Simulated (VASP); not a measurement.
# Cs2NdSe (P6/mmm) in VASP: single point with PBE

Aim: the single point of Cs2NdSe with PBE.

Everything below comes from runs of VASP 6.6.1. Logs are shortened: lines on timing, memory, paths and dates and some standing lists are left out, and cuts for length are marked.

**1. The cell of the first run**

It takes space group P6/mmm (No. 191, hexagonal). Conventional cell: a = 6.942 Å, b = 6.942 Å, c = 5.627 Å, α = 90.00°, β = 90.00°, γ = 120.00°. Within 5.3 Å of Cs (site symmetry -6m2) lie 3 Cs at 4.01 Å and 3 Se at 4.01 Å and 6 Nd at 4.90 Å. Nd (site symmetry 6/mmm) has 2 Se at 2.81 Å within 3.7 Å. Se (site symmetry 6/mmm) has 2 Nd at 2.81 Å within 3.7 Å.

The cell was generated, and may not be a known phase.

**2. Single point, PBE**

Contents of INCAR:

```
SYSTEM = Cs2NdSe
ALGO     = All            ! electronic algorithm
EDIFF    = 1E-6           ! SCF threshold, eV
ENCUT    = 690            ! plane-wave cutoff, eV
GGA      = PE             ! functional
GGA_COMPAT= .FALSE.      
ISEARCH  = 1            
ISIF     = 2              ! what is computed and relaxed
ISMEAR   = 0              ! smearing method
KPAR     = 4            
LASPH    = .TRUE.         ! aspherical terms in the spheres
LCHARG   = .FALSE.        ! write CHGCAR
LMAXMIX  = 6              ! l up to which the mixer works
LREAL    = .FALSE.        ! projectors in reciprocal space
LWAVE    = .FALSE.        ! write WAVECAR
NBANDS   = 27             ! bands
NELM     = 300            ! most SCF steps
PREC     = Accurate       ! precision mode
SIGMA    = 0.1            ! smearing width, eV
```

Contents of KPOINTS:

```
k-points
0
G
  3 3 4
  0 0 0
```

Contents of POSCAR:

```
Cs2NdSe
1.0
    6.9420401462      0.0000000031      0.0000000000
   -3.4710200758      6.0119831192      0.0000000000
    0.0000000000      0.0000000000      5.6269478577
Cs Nd Se
2 1 1
Direct
    0.3333333333      0.6666666667      0.0000000000
    0.6666666667      0.3333333333      0.0000000000
    0.0000000000      0.0000000000      0.5000000000
    0.0000000000      0.0000000000      0.0000000000
```

Potentials or basis: VASP PAW PBE potentials, release 64 (Cs_sv, Nd, Se).

The run is started by

```console
$ cat potpaw_PBE.64/Cs_sv/POTCAR potpaw_PBE.64/Nd/POTCAR potpaw_PBE.64/Se/POTCAR > POTCAR
$ mpirun -np 4 vasp_std > vasp.out
```

OUTCAR:

```text
SYSTEM = Cs2NdSe
   EDIFF = 1E-6
   ENCUT = 690
   GGA = PE
   ISIF = 2
   ISMEAR = 0
   LASPH = .TRUE.
   LREAL = .FALSE.
   NELM = 300
   PREC = Accurate

 ion  position               nearest neighbor table
   1  0.333  0.667  0.000-
   2  0.667  0.333  0.000-
   3  0.000  0.000  0.500-   4 2.81   4 2.81
   4  0.000  0.000  0.000-   3 2.81   3 2.81

  LATTYP: Found a hexagonal cell.
 ALAT       =     6.9420401462
 C/A-ratio  =     0.8105611231

  Lattice vectors:

 A1 = (   6.9420401462,   0.0000000031,   0.0000000000)
 A2 = (  -3.4710200758,   6.0119831192,   0.0000000000)
 A3 = (   0.0000000000,   0.0000000000,   5.6269478577)

Analysis of symmetry for initial positions (statically):
=====================================================================
 Subroutine PRICEL returns:
 Original cell was already a primitive cell.

 Routine SETGRP: Setting up the symmetry group for a
 hexagonal supercell.

 Subroutine GETGRP returns: Found 24 space group operations
 (whereof 24 operations were pure point group operations)
 out of a pool of 24 trial point group operations.

The static configuration has the point symmetry D_6h.

Analysis of symmetry for dynamics (positions and initial velocities):
=====================================================================
 Subroutine PRICEL returns:
 Original cell was already a primitive cell.

 Routine SETGRP: Setting up the symmetry group for a
 hexagonal supercell.

 Subroutine GETGRP returns: Found 24 space group operations
 (whereof 24 operations were pure point group operations)
 out of a pool of 24 trial point group operations.

The dynamic configuration has the point symmetry D_6h.

 Subroutine INISYM returns: Found 24 space group operations
 (whereof 24 operations are pure point group operations),
 and found     1 'primitive' translations

----------------------------------------------------------------------------------------

                                     Primitive cell

  volume of cell :     234.8431

  direct lattice vectors                    reciprocal lattice vectors
     6.942040146  0.000000003  0.000000000     0.144049873  0.083167233  0.000000000
    -3.471020076  6.011983119  0.000000000    -0.000000000  0.166334466  0.000000000
     0.000000000  0.000000000  5.626947858     0.000000000  0.000000000  0.177716237

  length of vectors
     6.942040146  6.942040146  5.626947858     0.166334466  0.166334466  0.177716237

  position of ions in fractional coordinates (direct lattice)
     0.333333333  0.666666667  0.000000000
     0.666666667  0.333333333  0.000000000
     0.000000000  0.000000000  0.500000000
     0.000000000  0.000000000  0.000000000

  ion indices of the primitive-cell ions
   primitive index   ion index
                 1           1
                 2           2
                 3           3
                 4           4

----------------------------------------------------------------------------------------

 KPOINTS: k-points

Automatic generation of k-mesh.
 Grid dimensions read from file:
 generate k-points for:    3    3    4

 Generating k-lattice:

  Cartesian coordinates                     Fractional coordinates (reciprocal lattice)
     0.048016624  0.027722411  0.000000000     0.333333333 -0.000000000  0.000000000
    -0.000000000  0.055444822  0.000000000     0.000000000  0.333333333  0.000000000
     0.000000000  0.000000000  0.044429059     0.000000000  0.000000000  0.250000000

  Length of vectors
     0.055444822  0.055444822  0.044429059

  Shift w.r.t. Gamma in fractional coordinates (k-lattice)
     0.000000000  0.000000000  0.000000000

 Subroutine IBZKPT returns following result:
 ===========================================

 Found      9 irreducible k-points:

 Following reciprocal coordinates:
            Coordinates               Weight
  0.000000  0.000000  0.000000      1.000000
  0.333333  0.000000  0.000000      6.000000
  0.333333  0.333333  0.000000      2.000000
  0.000000  0.000000  0.250000      2.000000
  0.333333  0.000000  0.250000     12.000000
  0.333333  0.333333  0.250000      4.000000
  0.000000  0.000000  0.500000      1.000000
  0.333333  0.000000  0.500000      6.000000
  0.333333  0.333333  0.500000      2.000000
   k-points           NKPTS =      9   k-points in BZ     NKDIM =      9   number of bands    NBANDS=     27
   number of dos      NEDOS =    301   number of ions     NIONS =      4
   total plane-waves  NPLWV = 172800
   dimension x,y,z NGX =    60 NGY =   60 NGZ =   48
   dimension x,y,z NGXF=   120 NGYF=  120 NGZF=   96
   ions per type =               2   1   1
   NGX,Y,Z   is equivalent  to a cutoff of  14.37, 14.37, 14.18 a.u.
   NGXF,Y,Z  is equivalent  to a cutoff of  28.74, 28.74, 28.36 a.u.
 SYSTEM =  Cs2NdSe
   PREC   = accura    normal or accurate (medium, high low for compatibility)
   ISTART =      0    job   : 0-new  1-cont  2-samecut
   ICHARG =      2    charge: 1-file 2-atom 10-const
   ISPIN  =      1    spin polarized calculation?
   LNONCOLLINEAR =      F non collinear calculations
   LSORBIT =      F    spin-orbit coupling
   LASPH  =      T    aspherical Exc in radial PAW
   ENCUT  =  690.0 eV  50.71 Ry    7.12 a.u.  14.87 14.87 12.05*2*pi/ulx,y,z
   NELM   =    300;   NELMIN=  2; NELMDL= -5     # of ELM steps
   EDIFF  = 0.1E-05   stopping-criterion for ELM
   LREAL  =      F    real-space projection
   EDIFFG = 0.1E-04   stopping-criterion for IOM
   NSW    =      0    number of steps for IOM
   IBRION =     -1    ionic relax: 0-MD 1-quasi-New 2-CG
   NFREE  =      0    steps in history (QN), initial steepest desc. (CG)
   ISIF   =      2    stress and relaxation
   ISYM   =      2    0-nonsym 1-usesym 2-fastsym
   POTIM  = 0.5000    time-step for ionic-motion
   TEBEG  =    0.0;   TEEND  =   0.0 temperature during run
   PSTRESS=    0.0 pullay stress
   NELECT =      38.0000    total number of electrons
   NUPDOWN=      -1.0000    fix difference up-down
   EMIN   =  10.00;   EMAX   =-10.00  energy-range for DOS
   EFERMI =   0.00;   METHOD = LEGACY
   ISMEAR =     0;   SIGMA  =   0.10  broadening in eV -4-tet -1-fermi 0-gaus
   EFERMI_NEDOS =   21; number of points for ismear=-14 and -15
   IALGO  =     58    algorithm
   IMIX   =      4    mixing-type and parameters
     AMIX     =   0.40;   BMIX     =  1.00
     AMIX_MAG =   1.60;   BMIX_MAG =  1.00
  volume/ion in A,a.u.               =      58.71       396.20
  Fermi-wavevector in a.u.,A,eV,Ry     =   0.892093  1.685811 10.827922  0.795830
  Thomas-Fermi vector in A             =   2.013998
   LORBIT       =      0    0 simple, 1 ext, 2 COOP (PROOUT), +10 PAW based schemes
   GGA     = PE    functional components
   LHFCALC =     F    Hartree Fock is set to
   AEXX    =    0.0000 exact exchange contribution
   IVDW    =     0    specifies the selected vdW correction
   LEPSILON=     F    determine dielectric tensor
   LRPA    =     F    only Hartree local field effects (RPA)
 non-spin polarized calculation
 Gauss-broadening in eV      SIGMA  =   0.10
  energy-cutoff  :      690.00
  volume of cell :      234.84
 maximum number of plane-waves:      9696
 NGX is ok and might be reduce to    60

 number of electron      38.0000000 magnetization

 Free energy of the ion-electron system (eV)
  ---------------------------------------------------
  ext. energy  EPLUGINS =         0.00000000
  ---------------------------------------------------
  free energy    TOTEN  =       -11.67995534 eV

  energy without entropy =      -11.46194393  energy(sigma->0) =      -11.57094963

 E-fermi :   2.0702     XC(G=0):  -7.0602

 val. band max:        2.0708717550   @ k =   0.3333   0.0000   0.2500
 cond. band min:       2.0778394451   @ k =   0.0000   0.0000   0.5000
 fundamental gap:      0.0069676900
 Fermi energy:         2.0701568754

 k-point     1 :       0.0000    0.0000    0.0000
  band No.  band energies     occupation
      1     -35.6364      2.00000
      2     -21.7205      2.00000
      3     -21.5824      2.00000
      4     -17.1388      2.00000
      5     -17.0656      2.00000
      6     -17.0656      2.00000
[... 19 lines left out ...]
     26       2.8161      0.00000
     27       2.8205      0.00000

 k-point     2 :       0.3333    0.0000    0.0000
  band No.  band energies     occupation
      1     -35.6364      2.00000
      2     -21.6917      2.00000
      3     -21.6121      2.00000
      4     -17.1387      2.00000
      5     -17.0657      2.00000
      6     -17.0657      2.00000
[... 19 lines left out ...]
     26       2.6361      0.00000
     27       2.8053      0.00000

 k-point     3 :       0.3333    0.3333    0.0000
  band No.  band energies     occupation
      1     -35.6364      2.00000
      2     -21.6521      2.00000
      3     -21.6521      2.00000
      4     -17.1387      2.00000
      5     -17.0657      2.00000
      6     -17.0657      2.00000
[... 19 lines left out ...]
     26       2.4195      0.00000
     27       2.7169      0.00000

 k-point     4 :       0.0000    0.0000    0.2500
  band No.  band energies     occupation
      1     -35.6363      2.00000
      2     -21.7198      2.00000
      3     -21.5818      2.00000
      4     -17.1983      2.00000
      5     -17.0645      2.00000
      6     -17.0645      2.00000
[... 19 lines left out ...]
     26       2.5152      0.00000
     27       3.4130      0.00000

 k-point     5 :       0.3333    0.0000    0.2500
  band No.  band energies     occupation
      1     -35.6363      2.00000
      2     -21.6910      2.00000
      3     -21.6114      2.00000
      4     -17.1985      2.00000
      5     -17.0647      2.00000
      6     -17.0646      2.00000
[... 19 lines left out ...]
     26       2.6664      0.00000
     27       2.9028      0.00000

 k-point     6 :       0.3333    0.3333    0.2500
  band No.  band energies     occupation
      1     -35.6363      2.00000
      2     -21.6515      2.00000
      3     -21.6515      2.00000
      4     -17.1986      2.00000
      5     -17.0648      2.00000
      6     -17.0648      2.00000
[... 19 lines left out ...]
     26       2.3225      0.00043
     27       3.0775      0.00000

 k-point     7 :       0.0000    0.0000    0.5000
  band No.  band energies     occupation
      1     -35.6362      2.00000
      2     -21.7191      2.00000
      3     -21.5813      2.00000
      4     -17.2552      2.00000
      5     -17.0634      2.00000
      6     -17.0634      2.00000
[... 19 lines left out ...]
     26       2.3178      0.00055
     27       2.8813      0.00000

 k-point     8 :       0.3333    0.0000    0.5000
  band No.  band energies     occupation
      1     -35.6362      2.00000
      2     -21.6904      2.00000
      3     -21.6108      2.00000
      4     -17.2556      2.00000
      5     -17.0638      2.00000
      6     -17.0635      2.00000
[... 19 lines left out ...]
     26       2.5151      0.00000
     27       3.2559      0.00000

 k-point     9 :       0.3333    0.3333    0.5000
  band No.  band energies     occupation
      1     -35.6362      2.00000
      2     -21.6508      2.00000
      3     -21.6508      2.00000
      4     -17.2559      2.00000
      5     -17.0638      2.00000
      6     -17.0638      2.00000
[... 19 lines left out ...]
     26       2.4390      0.00000
     27       3.2961      0.00000

------------------------ aborting loop because EDIFF is reached ----------------------------------------

  FORCE on cell =-STRESS in cart. coord.  units (eV):
  Direction    XX          YY          ZZ          XY          YZ          ZX
  --------------------------------------------------------------------------------------
  -------------------------------------------------------------------------------------
  Total        0.2436842      0.2436842      0.5932797     -0.0000000      0.0000000      0.0000000
  in kB        1.6624946      1.6624946      4.0475506     -0.0000000      0.0000000      0.0000000
  external PRESSURE =       2.4575133 kB  Pullay stress =       0.0000000 kB

 VOLUME and BASIS-vectors are now :
 -----------------------------------------------------------------------------
  energy-cutoff  :      690.00
  volume of cell :      234.84
      direct lattice vectors                 reciprocal lattice vectors
     6.942040146  0.000000003  0.000000000     0.144049873  0.083167233  0.000000000
    -3.471020076  6.011983119  0.000000000    -0.000000000  0.166334466  0.000000000
     0.000000000  0.000000000  5.626947858     0.000000000  0.000000000  0.177716237

 POSITION                                       TOTAL-FORCE (eV/Angst)
 -----------------------------------------------------------------------------------
     -0.00000      4.00799      0.00000        -0.000000      0.000000     -0.000000
      3.47102      2.00399      0.00000        -0.000000     -0.000000      0.000000
      0.00000      0.00000      2.81347         0.000000     -0.000000      0.000000
      0.00000      0.00000      0.00000         0.000000     -0.000000      0.000000
 -----------------------------------------------------------------------------------
    total drift:                                0.000000     -0.000000     -0.000000

  FREE ENERGIE OF THE ION-ELECTRON SYSTEM (eV)
  ---------------------------------------------------
  free  energy   TOTEN  =       -11.6799553379 eV

  energy  without entropy=      -11.4619764561  energy(sigma->0) =      -11.57096590
```

Wall time 5.3 min (4 MPI ranks of AMD EPYC 7R43 (Zen 3), shared host); peak memory 0.54 GiB.

What came out:

| Property | Result |
| --- | --- |
| Free energy | -11.6800 eV |
| Pressure | 0.2 GPa |
| Band gap on the k mesh | zero (bands 19 and 20 overlap by 0.10 eV) |

Stress tensor (GPa, compression positive):
```
0.17 0.00 0.00
0.00 0.17 0.00
0.00 0.00 0.40
```

Caveat: spin-orbit coupling is left out, which moves the levels of the heavy elements; the run has no spin polarisation; semilocal functionals describe open f shells poorly, which spoils levels, moments and volumes. With open d or f shells a metallic result of PBE can be an artefact of self-interaction; +U or a hybrid may open a gap.
